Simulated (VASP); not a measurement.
# Zr3SiO8 (P-42m) in VASP: single point with PBE

Aim: the single point of Zr3SiO8 with PBE.

All numbers are computed with VASP 6.6.1; they aren't measurements. Logs are shortened: lines on timing, memory, paths and dates and some standing lists are left out, and cuts for length are marked.

**1. The cell of the first run**

Symmetry: P-42m, No. 111, tetragonal system. Conventional cell: a = 5.062 Å, b = 5.062 Å, c = 5.203 Å, α = 90.00°, β = 90.00°, γ = 90.00°. Within 2.7 Å of Si (site symmetry -42m) lie 8 O at 2.06 to 2.38 Å. Zr (site symmetry -42m) has 8 O at 2.06 to 2.38 Å within 2.7 Å. Within 2.7 Å of Zr (site symmetry 222) lie 8 O at 2.06 to 2.38 Å. Within 2.7 Å of O (site symmetry m) lie 1 Si at 2.06 Å and 3 Zr at 2.06 to 2.38 Å and 6 O at 2.59 to 2.60 Å. O (site symmetry m) has 3 Zr at 2.06 to 2.38 Å and 1 Si at 2.38 Å and 6 O at 2.59 to 2.60 Å within 2.7 Å.

**2. Single point, PBE**

INCAR

```
PREC = Accurate ; ENCUT = 600
EDIFF = 1E-6 ; ISMEAR = 0
SIGMA = 0.1 ; LREAL = False
LASPH = True ; NELM = 120
ALGO = Normal ; ISIF = 2
LWAVE = False ; LCHARG = True
GGA = PE ; LELF = True
LVHAR = True ; NBANDS = 56
GGA_COMPAT = False
```

KPOINTS

```
regular mesh
0
Gamma
  4 4 4
```

POSCAR

```
Zr3SiO8
1.0
    3.5793674460      3.5793674460      0.0000000000
   -3.5793674460      3.5793674460      0.0000000000
    0.0000000000      0.0000000000      5.2028923773
Si Zr O
1 3 8
Direct
    0.0000000000      0.5000000000      0.5000000000
    0.5000000000      0.0000000000      0.5000000000
    0.0000000000      0.0000000000      0.0000000000
    0.5000000000      0.5000000000      0.0000000000
    0.2500000000      0.2500000000      0.6972078800
    0.7500000000      0.7500000000      0.6972078800
    0.2500000000      0.7500000000      0.8027921200
    0.7500000000      0.2500000000      0.8027921200
    0.2500000000      0.7500000000      0.3027921200
    0.7500000000      0.2500000000      0.3027921200
    0.2500000000      0.2500000000      0.1972078800
    0.7500000000      0.7500000000      0.1972078800
```

Potentials or basis: VASP PAW PBE potentials, release 64 (Si, Zr_sv, O).

The run is started by

```sh
cat potpaw_PBE.64/Si/POTCAR potpaw_PBE.64/Zr_sv/POTCAR potpaw_PBE.64/O/POTCAR > POTCAR
mpirun -np 1 vasp_std > vasp.out
```

OUTCAR:

```text
PREC = Accurate
   ENCUT = 600
   EDIFF = 1E-6
   ISMEAR = 0
   LREAL = False
   LASPH = True
   NELM = 120
   ISIF = 2
   GGA = PE

 ion  position               nearest neighbor table
   1  0.000  0.500  0.500-   5 2.06   6 2.06   9 2.06  10 2.06   7 2.38   8 2.38  11 2.38  12 2.38

   2  0.500  0.000  0.500-   5 2.06   6 2.06   9 2.06  10 2.06   7 2.38   8 2.38  11 2.38  12 2.38
                             3 3.63   4 3.63   3 3.63   4 3.63   4 3.63   4 3.63   3 3.63   3 3.63
   3  0.000  0.000  0.000-   7 2.06   8 2.06  11 2.06  12 2.06   9 2.38  10 2.38   5 2.38   6 2.38
                             4 3.58   4 3.58   4 3.58   4 3.58   2 3.63   2 3.63   2 3.63   2 3.63
   4  0.500  0.500  0.000-   7 2.06   8 2.06  11 2.06  12 2.06   9 2.38  10 2.38   5 2.38   6 2.38
                             3 3.58   3 3.58   3 3.58   3 3.58   2 3.63   2 3.63   2 3.63   2 3.63
   5  0.250  0.250  0.697-   1 2.06   2 2.06   3 2.38   4 2.38
   6  0.750  0.750  0.697-   1 2.06   2 2.06   3 2.38   4 2.38
   7  0.250  0.750  0.803-   3 2.06   4 2.06   1 2.38   2 2.38
   8  0.750  0.250  0.803-   3 2.06   4 2.06   1 2.38   2 2.38
   9  0.250  0.750  0.303-   1 2.06   2 2.06   3 2.38   4 2.38
  10  0.750  0.250  0.303-   1 2.06   2 2.06   3 2.38   4 2.38
  11  0.250  0.250  0.197-   3 2.06   4 2.06   1 2.38   2 2.38
  12  0.750  0.750  0.197-   3 2.06   4 2.06   1 2.38   2 2.38

  LATTYP: Found a simple tetragonal cell.
 ALAT       =     5.0619899868
 C/A-ratio  =     1.0278353752

  Lattice vectors:

 A1 = (   3.5793674460,   3.5793674460,   0.0000000000)
 A2 = (  -3.5793674460,   3.5793674460,   0.0000000000)
 A3 = (   0.0000000000,   0.0000000000,   5.2028923773)

Analysis of symmetry for initial positions (statically):
=====================================================================
 Subroutine PRICEL returns:
 Original cell was already a primitive cell.

 Routine SETGRP: Setting up the symmetry group for a
 simple tetragonal supercell.

 Subroutine GETGRP returns: Found  8 space group operations
 (whereof  4 operations were pure point group operations)
 out of a pool of 16 trial point group operations.

The static configuration has the point symmetry D_2 .
 The point group associated with its full space group is D_2d.

Analysis of symmetry for dynamics (positions and initial velocities):
=====================================================================
 Subroutine PRICEL returns:
 Original cell was already a primitive cell.

 Routine SETGRP: Setting up the symmetry group for a
 simple tetragonal supercell.

 Subroutine GETGRP returns: Found  8 space group operations
 (whereof  4 operations were pure point group operations)
 out of a pool of 16 trial point group operations.

The dynamic configuration has the point symmetry D_2 .
 The point group associated with its full space group is D_2d.

 Subroutine INISYM returns: Found  8 space group operations
 (whereof  4 operations are pure point group operations),
 and found     1 'primitive' translations

----------------------------------------------------------------------------------------

                                     Primitive cell

  volume of cell :     133.3176

  direct lattice vectors                    reciprocal lattice vectors
     3.579367446  3.579367446  0.000000000     0.139689486  0.139689486  0.000000000
    -3.579367446  3.579367446  0.000000000    -0.139689486  0.139689486  0.000000000
     0.000000000  0.000000000  5.202892377     0.000000000  0.000000000  0.192200785

  length of vectors
     5.061989987  5.061989987  5.202892377     0.197550766  0.197550766  0.192200785

  position of ions in fractional coordinates (direct lattice)
     0.000000000  0.500000000  0.500000000
     0.500000000  0.000000000  0.500000000
     0.000000000  0.000000000  0.000000000
     0.500000000  0.500000000  0.000000000
     0.250000000  0.250000000  0.697207880
     0.750000000  0.750000000  0.697207880
     0.250000000  0.750000000  0.802792120
     0.750000000  0.250000000  0.802792120
     0.250000000  0.750000000  0.302792120
     0.750000000  0.250000000  0.302792120
     0.250000000  0.250000000  0.197207880
     0.750000000  0.750000000  0.197207880

  ion indices of the primitive-cell ions
   primitive index   ion index
                 1           1
                 2           2
                 3           3
                 4           4
                 5           5
                 6           6
                 7           7
                 8           8
                 9           9
                10          10
                11          11
                12          12

----------------------------------------------------------------------------------------

 KPOINTS: regular mesh

Automatic generation of k-mesh.
 Grid dimensions read from file:
 generate k-points for:    4    4    4

 Generating k-lattice:

  Cartesian coordinates                     Fractional coordinates (reciprocal lattice)
     0.034922372  0.034922372  0.000000000     0.250000000  0.000000000  0.000000000
    -0.034922372  0.034922372  0.000000000     0.000000000  0.250000000  0.000000000
     0.000000000  0.000000000  0.048050196     0.000000000  0.000000000  0.250000000

  Length of vectors
     0.049387692  0.049387692  0.048050196

  Shift w.r.t. Gamma in fractional coordinates (k-lattice)
     0.000000000  0.000000000  0.000000000

 Subroutine IBZKPT returns following result:
 ===========================================

 Found     18 irreducible k-points:

 Following reciprocal coordinates:
            Coordinates               Weight
  0.000000  0.000000  0.000000      1.000000
  0.250000  0.000000  0.000000      4.000000
  0.500000  0.000000  0.000000      2.000000
  0.250000  0.250000  0.000000      4.000000
  0.500000  0.250000  0.000000      4.000000
  0.500000  0.500000  0.000000      1.000000
[... 10 lines left out ...]
  0.500000  0.250000  0.500000      4.000000
  0.500000  0.500000  0.500000      1.000000
   k-points           NKPTS =     18   k-points in BZ     NKDIM =     18   number of bands    NBANDS=     56
   number of dos      NEDOS =    301   number of ions     NIONS =     12
   total plane-waves  NPLWV =  67200
   dimension x,y,z NGX =    40 NGY =   40 NGZ =   42
   dimension x,y,z NGXF=    80 NGYF=   80 NGZF=   84
   ions per type =               1   3   8
   NGX,Y,Z   is equivalent  to a cutoff of  13.14, 13.14, 13.42 a.u.
   NGXF,Y,Z  is equivalent  to a cutoff of  26.27, 26.27, 26.84 a.u.
 SYSTEM =  unknown system
   PREC   = accura    normal or accurate (medium, high low for compatibility)
   ISTART =      0    job   : 0-new  1-cont  2-samecut
   ICHARG =      2    charge: 1-file 2-atom 10-const
   ISPIN  =      1    spin polarized calculation?
   LNONCOLLINEAR =      F non collinear calculations
   LSORBIT =      F    spin-orbit coupling
   LASPH  =      T    aspherical Exc in radial PAW
   ENCUT  =  600.0 eV  44.10 Ry    6.64 a.u.  10.11 10.11 10.39*2*pi/ulx,y,z
   NELM   =    120;   NELMIN=  2; NELMDL= -5     # of ELM steps
   EDIFF  = 0.1E-05   stopping-criterion for ELM
   LREAL  =      F    real-space projection
   EDIFFG = 0.1E-04   stopping-criterion for IOM
   NSW    =      0    number of steps for IOM
   IBRION =     -1    ionic relax: 0-MD 1-quasi-New 2-CG
   NFREE  =      0    steps in history (QN), initial steepest desc. (CG)
   ISIF   =      2    stress and relaxation
   ISYM   =      2    0-nonsym 1-usesym 2-fastsym
   POTIM  = 0.5000    time-step for ionic-motion
   TEBEG  =    0.0;   TEEND  =   0.0 temperature during run
   PSTRESS=    0.0 pullay stress
   NELECT =      88.0000    total number of electrons
   NUPDOWN=      -1.0000    fix difference up-down
   EMIN   =  10.00;   EMAX   =-10.00  energy-range for DOS
   EFERMI =   0.00;   METHOD = LEGACY
   ISMEAR =     0;   SIGMA  =   0.10  broadening in eV -4-tet -1-fermi 0-gaus
   EFERMI_NEDOS =   21; number of points for ismear=-14 and -15
   IALGO  =     38    algorithm
   IMIX   =      4    mixing-type and parameters
     AMIX     =   0.40;   BMIX     =  1.00
     AMIX_MAG =   1.60;   BMIX_MAG =  1.00
  volume/ion in A,a.u.               =      11.11        74.97
  Fermi-wavevector in a.u.,A,eV,Ry     =   1.425410  2.693635 27.644246  2.031795
  Thomas-Fermi vector in A             =   2.545797
   LORBIT       =      0    0 simple, 1 ext, 2 COOP (PROOUT), +10 PAW based schemes
   GGA     = PE    functional components
   LHFCALC =     F    Hartree Fock is set to
   AEXX    =    0.0000 exact exchange contribution
   IVDW    =     0    specifies the selected vdW correction
   LEPSILON=     F    determine dielectric tensor
   LRPA    =     F    only Hartree local field effects (RPA)
 non-spin polarized calculation
 Gauss-broadening in eV      SIGMA  =   0.10
  energy-cutoff  :      600.00
  volume of cell :      133.32
 maximum number of plane-waves:      4481
   NGX = 21   NGY = 21   NGZ = 21

 number of electron      88.0000034 magnetization

 Free energy of the ion-electron system (eV)
  ---------------------------------------------------
  ext. energy  EPLUGINS =         0.00000000
  ---------------------------------------------------
  free energy    TOTEN  =      -104.84698472 eV

  energy without entropy =     -104.84698472  energy(sigma->0) =     -104.84698472

 E-fermi :   6.3079     XC(G=0): -11.4509

 val. band max:        5.8667933357   @ k =   0.5000   0.0000   0.0000
 cond. band min:       7.6895009260   @ k =   0.0000   0.0000   0.0000
 fundamental gap:      1.8227075903
 Fermi energy:         6.3079238918

 k-point     1 :       0.0000    0.0000    0.0000
  band No.  band energies     occupation
      1     -41.5624      2.00000
      2     -41.3985      2.00000
      3     -41.3642      2.00000
      4     -20.0098      2.00000
      5     -20.0098      2.00000
      6     -20.0054      2.00000
[... 1051 lines left out ...]
     55      13.1165      0.00000
     56      13.4363      0.00000

------------------------ aborting loop because EDIFF is reached ----------------------------------------

  FORCE on cell =-STRESS in cart. coord.  units (eV):
  Direction    XX          YY          ZZ          XY          YZ          ZX
  --------------------------------------------------------------------------------------
  -------------------------------------------------------------------------------------
  Total       -4.7984093     -4.7984093     -1.1094855     -0.0000000      0.0000000      0.0000000
  in kB      -57.6660853    -57.6660853    -13.3335199     -0.0000000      0.0000000      0.0000000
  external PRESSURE =     -42.8885635 kB  Pullay stress =       0.0000000 kB

 VOLUME and BASIS-vectors are now :
 -----------------------------------------------------------------------------
  energy-cutoff  :      600.00
  volume of cell :      133.32
      direct lattice vectors                 reciprocal lattice vectors
     3.579367446  3.579367446  0.000000000     0.139689486  0.139689486  0.000000000
    -3.579367446  3.579367446  0.000000000    -0.139689486  0.139689486  0.000000000
     0.000000000  0.000000000  5.202892377     0.000000000  0.000000000  0.192200785

 POSITION                                       TOTAL-FORCE (eV/Angst)
 -----------------------------------------------------------------------------------
     -1.78968      1.78968      2.60145        -0.000000     -0.000000     -0.000000
      1.78968      1.78968      2.60145        -0.000000     -0.000000     -0.000000
      0.00000      0.00000      0.00000        -0.000000     -0.000000     -0.000000
      0.00000      3.57937      0.00000        -0.000000     -0.000000     -0.000000
      0.00000      1.78968      3.62750        -2.991683     -0.000000     -1.296852
      0.00000      5.36905      3.62750         2.991683     -0.000000     -1.296852
     -1.78968      3.57937      4.17684        -0.000000      0.196717     -0.234078
      1.78968      3.57937      4.17684        -0.000000     -0.196717     -0.234078
     -1.78968      3.57937      1.57539        -0.000000     -2.991683      1.296852
      1.78968      3.57937      1.57539        -0.000000      2.991683      1.296852
      0.00000      1.78968      1.02605         0.196717     -0.000000      0.234078
      0.00000      5.36905      1.02605        -0.196717     -0.000000      0.234078
 -----------------------------------------------------------------------------------
    total drift:                               -0.000000      0.000000     -0.000000

  FREE ENERGIE OF THE ION-ELECTRON SYSTEM (eV)
  ---------------------------------------------------
  free  energy   TOTEN  =      -104.8469847175 eV

  energy  without entropy=     -104.8469847175  energy(sigma->0) =     -104.84698472
```

It took 3.1 min on 1 thread of Oxide Virtual Turin-like, shared host; peak memory 0.28 GiB.

Results:

* Free energy: -104.8470 eV
* Pressure: -4.3 GPa
* Largest force: 3.261 eV/Å
* Band gap on the k mesh: 1.82 eV (least direct gap 1.90 eV)

Forces in eV/Å, atoms in the order of the input:
```
Si   0.000  0.000  0.000
Zr   0.000  0.000  0.000
Zr   0.000  0.000  0.000
Zr   0.000  0.000  0.000
O   -2.992  0.000 -1.297
O    2.992  0.000 -1.297
O    0.000  0.197 -0.234
O    0.000 -0.197 -0.234
O    0.000 -2.992  1.297
O    0.000  2.992  1.297
O    0.197  0.000  0.234
O   -0.197  0.000  0.234
```

Stress tensor (GPa, compression positive):
```
-5.77  0.00  0.00
 0.00 -5.77  0.00
 0.00  0.00 -1.33
```

Caveat: the cell stands under tension; forces of over 1 eV/Å act on the atoms, so gaps and moduli don't describe the material at rest. A k mesh can miss the band edges.
